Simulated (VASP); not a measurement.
A run of VASP 6.6.1:

Contents of INCAR:

```
SYSTEM = Si53W
  PREC = Accurate
  ENCUT = 520
  EDIFF = 1E-6
  ISMEAR = 0
  SIGMA = 0.05
  LREAL = Auto
  LASPH = .True.
  NELM = 150
  ALGO = Normal
  ISIF = 2
  LWAVE = .False.
  LCHARG = .False.
  ISPIN = 2
  MAGMOM = 0.83 0.01 0.01 0.01 0 0.01 0.01 0.01 0 0.01 0 0.01 0 0 0 0.01 0 0 0.01 0.01 0 0.01 0 0 0 0 0 -0.01 -0.01 0 -0.01 0 0 0 0 0 -0.01 0 0 0 0 0 0 0 0 0 0 0 0 0 0 0 0 0
  LORBIT = 11
  LMAXMIX = 4
  GGA = PE
  NBANDS = 150
```

The input KPOINTS:

```
regular mesh
0
Gamma
  1 1 1
  0 0 0
```

POSCAR

```
Si53W
1.0
    0.0000000000      8.1406800000      8.1406800000
    8.1406800000      0.0000000000      8.1406800000
    8.1406800000      8.1406800000      0.0000000000
W Si
1 53
Direct
    0.2499797109      0.2500251903      0.2500202802
    0.2515068956      0.2515404007      0.5827667979
    0.2514695217      0.2515227087      0.9140689105
    0.2514461770      0.5830633475      0.2513176933
    0.2498971113      0.5834937649      0.5832854369
    0.2514417599      0.5829917486      0.9142064632
    0.2514887954      0.9142881330      0.2512849488
    0.2515049661      0.9142473291      0.5828702556
    0.2501253285      0.9167714322      0.9164704517
    0.5830315657      0.2514889500      0.2513151532
    0.5834468359      0.2499425132      0.5832989646
    0.5829893614      0.2514860595      0.9141769483
    0.5833641946      0.5833808230      0.2499690859
    0.5833960921      0.5834037705      0.5832573310
    0.5835343697      0.5835772098      0.9164444590
    0.5829527669      0.9143751009      0.2513042109
    0.5836106627      0.9165273243      0.5833900241
    0.5835788651      0.9165116458      0.9164609472
    0.9143096869      0.2515014834      0.2512872737
    0.9143123684      0.2515027127      0.5828142756
    0.9167630666      0.2501685734      0.9164450408
    0.9142603756      0.5830842940      0.2512976998
    0.9164889095      0.5836367594      0.5833939409
    0.9164721903      0.5836172794      0.9164623661
    0.9167614630      0.9168621246      0.2497248400
    0.9165393020      0.9165845828      0.5833922861
    0.9167439357      0.9168215523      0.9165314837
    0.1639576602      0.1639349715      0.1637262666
    0.1639169383      0.1638306784      0.5084212757
    0.1671879046      0.1672027478      0.8327131483
    0.1639096229      0.5084345916      0.1638466592
    0.1660733932      0.5005563111      0.5003283108
    0.1660615265      0.5005283065      0.8330171180
    0.1671763074      0.8330265043      0.1668982433
    0.1660960220      0.8332242963      0.5002954381
    0.1671604018      0.8329366345      0.8328611305
    0.5083680353      0.1640467812      0.1637911436
    0.5005335816      0.1661198194      0.5003175458
    0.5004868653      0.1661037725      0.8330371295
    0.5004662712      0.5004974338      0.1660320402
    0.4999697265      0.5000038071      0.5000325010
    0.5004673471      0.5004943015      0.8329943645
    0.5005093478      0.8330728096      0.1660477770
    0.5005240339      0.8331049950      0.5003103552
    0.5001718753      0.8333600619      0.8332100812
    0.8330053456      0.1672660264      0.1668814462
    0.8331771396      0.1661506466      0.5002886498
    0.8329653815      0.1672255586      0.8327784918
    0.8330621163      0.5005336319      0.1660438049
    0.8331026044      0.5005372304      0.5002970524
    0.8333327909      0.5002119566      0.8332028178
    0.8329041764      0.8330554517      0.1669633937
    0.8334183237      0.8334566188      0.4998092812
    0.8333763739      0.8334181026      0.8332415985
```

Potentials or basis: VASP PAW PBE potentials, release 64 (W_sv, Si).

Command:

```bash
$ cat potpaw_PBE.64/W_sv/POTCAR potpaw_PBE.64/Si/POTCAR > POTCAR
$ mpirun -np 1 vasp_gam > vasp.out
```

Hardware: 1 thread of Intel(R) Xeon(R) Platinum 8259CL CPU @ 2.50GHz (Skylake/Cascade Lake) (shared host).

**Question.** How long does it take, and how much memory?

**Answer.** Run time: 20 min on 1 thread of Intel(R) Xeon(R) Platinum 8259CL CPU @ 2.50GHz (Skylake/Cascade Lake), on a shared host, peak memory 1.7 GiB. Counts: scf iterations 19, k points 1.
